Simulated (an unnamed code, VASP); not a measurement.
## SiC in VASP and in the unnamed code

```
Si C
1.0
     1.54588   -2.67755    0.00000
     0.00000    0.00000   -5.07402
     9.92482    5.73010    0.00000
Si C
8 8
Direct
  0.50000 0.99544 0.77880
  0.00000 0.99544 0.07788
  0.50000 0.99544 0.31152
  0.00000 0.99544 0.54516
  0.00000 0.49544 0.85668
  0.50000 0.49544 0.15576
  0.00000 0.49544 0.38940
  0.50000 0.49544 0.62304
  0.50000 0.61956 0.77880
  0.00000 0.61956 0.07788
  0.50000 0.61956 0.31152
  0.00000 0.61956 0.54516
  0.00000 0.11956 0.85668
  0.50000 0.11956 0.15576
  0.00000 0.11956 0.38940
  0.50000 0.11956 0.62304
```

Alike in both runs: task single point; functional PBE; k mesh 9 × 5 × 3; occupations gaussian, width 0.05 eV; no spin polarisation.

|  | VASP | unnamed code |
| --- | --- | --- |
| version | VASP 6.6.1 | unnamed code |
| potentials or method | VASP PAW PBE potentials, release 64 (Si, C) | scalar-relativistic, plane waves, PAW |
| plane-wave cutoff (eV) | 520 | 420 |
| valence electrons in the cell | 64 | 64 |

The unnamed code gave:

- gap on the k mesh at the Fermi level (eV): 1.09
- least direct gap on the mesh (eV): 1.46
- pressure (GPa): -4.9
- traceless stress, the component that is largest in VASP (GPa): -5.49
- rms of the force components (eV/Å): 0.557

Q: What did VASP give for the same quantities?

A: gap on the k mesh at the Fermi level (eV): 1.08; least direct gap on the mesh (eV): 1.46; pressure (GPa): -4.9; traceless stress, the component that is largest in VASP (GPa): -5.52; rms of the force components (eV/Å): 0.556.

Atom by atom the forces differ by 0.005 eV/Å (rms over components).

Time and hardware:

|  | VASP | unnamed code |
| --- | --- | --- |
| wall time | not given | 6 s |
| run on | 1 core | 2 threads |
| processor | Intel Xeon 6975P-C (Granite Rapids) | Intel Xeon 6975P-C (Granite Rapids) |
| launch command | `mpirun -np 1 vasp_std > vasp.out` | `dft run input.yaml --threads 2 --pin off --max-ram 5120MiB --backend cpu --events-out ev --progress --plain --runs-dir out` |

Each time is that of a single run on a shared host, so it is rough. A time includes anything else that the run computed. The unnamed code was a development build.
